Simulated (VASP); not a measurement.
Wanted: the native input for a VASP 6.6.1 run.

```yaml
Task: relaxation of volume and atoms at fixed shape
Functional: PBEsol
Potentials_or_basis: VASP PAW PBE potentials, release 64 (Zn, S, Se)
Cutoff: 500 eV
k_mesh: 1 × 1 × 1, shifted
Occupations: fermi-dirac, width 0.05 eV
Spin: no spin polarisation
Dipole_correction: no
Further_INCAR_settings: LREAL = Auto; ALGO = Normal; EDIFF = 1e-07; ISYM = -1; IBRION = 2; EDIFFG = -0.03; NSW = 100; ISIF = 8
```

The structure of Zn8Se5S3 lies in POSCAR:

```
Zn8Se5S3
1.0
   11.0561460000      0.0000000000      0.0000000000
    0.0000000000     11.0561460000      0.0000000000
    0.0000000000      0.0000000000     11.0561460000
Zn S Se
32 12 20
Direct
    0.0028190000      0.9978540000      0.9997410000
    0.0024570000      0.9987640000      0.4988520000
    0.0002150000      0.5031430000      0.0011260000
    0.9994870000      0.5001870000      0.4967030000
    0.4977930000      0.9985240000      0.9994490000
    0.5007650000      0.9992370000      0.5054090000
    0.4987210000      0.4983940000      0.9999170000
    0.5006820000      0.4993810000      0.4988420000
    0.2501390000      0.2504990000      0.0014120000
    0.2480690000      0.2468680000      0.4998640000
    0.2508960000      0.7487560000      0.9976700000
    0.2478710000      0.7483930000      0.4992470000
    0.7492430000      0.2465330000      0.9972760000
    0.7502590000      0.2498570000      0.5037350000
    0.7486460000      0.7513210000      0.0021780000
    0.7462500000      0.7499820000      0.4984340000
    0.2465240000      0.9978270000      0.2495480000
    0.2505920000      0.0017090000      0.7493590000
    0.2513220000      0.4986870000      0.2489820000
    0.2515960000      0.4980630000      0.7519560000
    0.7456960000      0.0006650000      0.2495010000
    0.7504330000      0.0034620000      0.7474380000
    0.7467700000      0.5011680000      0.2504790000
    0.7499620000      0.4999030000      0.7505280000
    0.9962380000      0.2483080000      0.2483510000
    0.9995440000      0.2511310000      0.7516500000
    0.0006710000      0.7488000000      0.2503450000
    0.0003200000      0.7495260000      0.7517230000
    0.5005840000      0.2504370000      0.2487790000
    0.5036770000      0.2498300000      0.7508770000
    0.5008980000      0.7494780000      0.2517050000
    0.4970090000      0.7521630000      0.7509180000
    0.1268520000      0.1282490000      0.1260040000
    0.6290510000      0.1264540000      0.1274350000
    0.6232950000      0.1246240000      0.6261420000
    0.6251130000      0.6255160000      0.1262540000
    0.3717120000      0.3767320000      0.6232110000
    0.3785880000      0.8752550000      0.6230810000
    0.3759770000      0.6240830000      0.3762250000
    0.3729940000      0.6272140000      0.8757180000
    0.8746370000      0.1250970000      0.3751910000
    0.8762020000      0.1281500000      0.8730400000
    0.8781930000      0.6271550000      0.3758810000
    0.8750150000      0.6224170000      0.8708100000
    0.1239280000      0.1250670000      0.6234690000
    0.1255710000      0.6261960000      0.1266700000
    0.1245240000      0.6284710000      0.6260190000
    0.6251910000      0.6258690000      0.6255340000
    0.3752540000      0.3756650000      0.1253810000
    0.3751080000      0.8757350000      0.1270430000
    0.8748490000      0.3761140000      0.1234500000
    0.8781850000      0.3753540000      0.6256570000
    0.8759370000      0.8731640000      0.1239570000
    0.8748140000      0.8778410000      0.6271130000
    0.3769520000      0.1227590000      0.3735890000
    0.3756230000      0.1263650000      0.8735500000
    0.1274110000      0.3761610000      0.3777080000
    0.1269210000      0.3741690000      0.8730310000
    0.1250200000      0.8746270000      0.3754870000
    0.1234700000      0.8772880000      0.8723620000
    0.6271350000      0.3735720000      0.3752090000
    0.6240630000      0.3757690000      0.8764890000
    0.6272940000      0.8769560000      0.3741950000
    0.6270670000      0.8758480000      0.8766740000
```

The input as run:

INCAR

```
PREC = Accurate ; ENCUT = 500
EDIFF = 1E-7 ; ISMEAR = -1
SIGMA = 0.05 ; LREAL = Auto
LASPH = T ; NELM = 120
ALGO = Normal ; ISIF = 8
LWAVE = F ; LCHARG = F
GGA = PS ; IBRION = 2
NSW = 100 ; EDIFFG = -0.03
ISYM = -1 ; GGA_COMPAT = F
NELMIN = 4 ; KPAR = 1
```

KPOINTS

```
explicit points
1
Reciprocal
  0.25000000   0.25000000   0.25000000 1
```

Potentials or basis: VASP PAW PBE potentials, release 64 (Zn, S, Se).

Run with:

```sh
$ cat potpaw_PBE.64/Zn/POTCAR potpaw_PBE.64/S/POTCAR potpaw_PBE.64/Se/POTCAR > POTCAR
$ mpirun -np 4 vasp_std > vasp.out
```

It gave:

```
Relaxed volume                        : 21.18 Å³/atom
Relaxed cell                          : a = 11.068 Å, b = 11.068 Å, c = 11.068 Å, α = 90.00°, β = 90.00°, γ = 90.00°
Space group after relaxing (to 0.1 Å) : P2 (No. 3)
Energy gained by relaxing             : 18.3 meV/atom
Ionic steps                           : 10
Pressure after relaxing               : 0.0 GPa
Largest force after relaxing          : 0.027 eV/Å
Band gap on the k mesh                : 2.56 eV
```

Caveat: the PAW data sets were made with another functional, which shifts forces and pressure a little; a shifted mesh leaves out Γ, where band edges can lie.

Wall time 44 min on 4 MPI ranks on Intel(R) Xeon(R) Platinum 8259CL CPU @ 2.50GHz (Skylake/Cascade Lake), on a shared host, peak memory 0.54 GiB a rank.
